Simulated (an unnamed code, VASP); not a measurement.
# Li2O: VASP beside the unnamed code

```
CELL_PARAMETERS angstrom
-0.00001 2.31215 2.31214
2.31215 -0.00001 2.31214
2.31212 2.31212 0.00002
ATOMIC_POSITIONS crystal
Li 0.25935 0.27841 0.22539
Li 0.75935 0.77841 0.72539
O 0.00934 0.02840 0.97539
```

Alike in both runs: functional PBE; k mesh 8 × 8 × 8; occupations fermi-dirac, width 0.02 eV; no spin polarisation.

The unnamed code relaxed the structure, and its values are those at the end. VASP's run is a single point on that final structure, the one shown.

|  | VASP | unnamed code |
| --- | --- | --- |
| version | VASP 6.6.1 | unnamed code |
| potentials or method | VASP PAW PBE potentials, release 64 (Li_sv, O), cutoff 750 eV | all-electron LAPW, scalar-relativistic |

```csv
,VASP,unnamed code,unnamed code less VASP
pressure (GPa),-0.2,0.0,+0.24
```

The unnamed code ran all-electron here, and VASP with PAW potentials.

Time and hardware:

|  | VASP | unnamed code |
| --- | --- | --- |
| wall time | not given | 125 s |
| run on | 1 core | 1 thread |
| processor | Intel Xeon 8259CL | not recorded |
| launch command | `mpirun -np 1 vasp_std > vasp.out` | `dft run input.yaml --threads 1 --pin off --max-ram 3072MiB --backend cpu --events-out ev --progress --plain --runs-dir out` |

Each run was timed once on a host shared with other jobs, which can slow it. The unnamed code's time covers its whole relaxation, of 6 steps. The unnamed code was a development build.
